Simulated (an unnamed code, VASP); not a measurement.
## One calculation of Zn2Ga2O3, two programs

```xyz
7
Lattice="3.8003 0.0000 0.0000 -1.9001 3.2911 0.0000 0.0000 0.0000 8.8440" Properties=species:S:1:pos:R:3 pbc="T T T"
Zn    0.0000    0.0000    4.4220
Zn    0.0000    2.1941    0.0000
Ga    0.0000    0.0000    6.4208
Ga    0.0000    0.0000    2.4232
O     0.0000    2.1941    6.9301
O     0.0000    2.1941    1.9139
O     0.0000    0.0000    0.0000
```

Alike in both runs: task relaxation of cell and atoms; functional PBE; k mesh 4 × 4 × 2; occupations gaussian, width 0.15 eV; no spin polarisation.

|  | VASP | unnamed code |
| --- | --- | --- |
| version | VASP 6.6.1 | unnamed code |
| potentials or method | VASP PAW PBE potentials, release 64 (Zn, Ga_d, O) | scalar-relativistic, plane waves, PAW |
| plane-wave cutoff (eV) | 600 | 420 |
| valence electrons in the cell | 68 | 68 |

The unnamed code gave:

```
gap on the k mesh at the Fermi level, each at its own relaxed structure (eV)  : none
relaxed volume (Å³/atom)                                                      : 14.53
relaxed length of the cell vector where the two differ most in proportion (Å) : 11.531
```

**Question.** What did VASP give for the same quantities?

**Answer.** gap on the k mesh at the Fermi level, each at its own relaxed structure (eV): none; relaxed volume (Å³/atom): 14.35; relaxed length of the cell vector where the two differ most in proportion (Å): 11.187.

A gap of «none» marks a metal or a gap that the smearing closes.

The k mesh is coarse, so the values compare programs but aren't converged.

Cost of the runs:

|  | VASP | unnamed code |
| --- | --- | --- |
| wall time | not given | 77 s |
| run on | 1 core | 1 thread |
| processor | Intel Xeon 6975P-C (Granite Rapids) | Intel Xeon at 2.7 GHz |
| launch command | `mpirun -np 1 vasp_std > vasp.out` | `dft run input.yaml --threads 1 --pin off --max-ram 2560MiB --backend cpu --events-out ev --progress --plain --runs-dir out` |

Each run was timed once on a shared host, so it is rough. The unnamed code's time covers its whole relaxation, of 16 steps. The unnamed code was a development build.
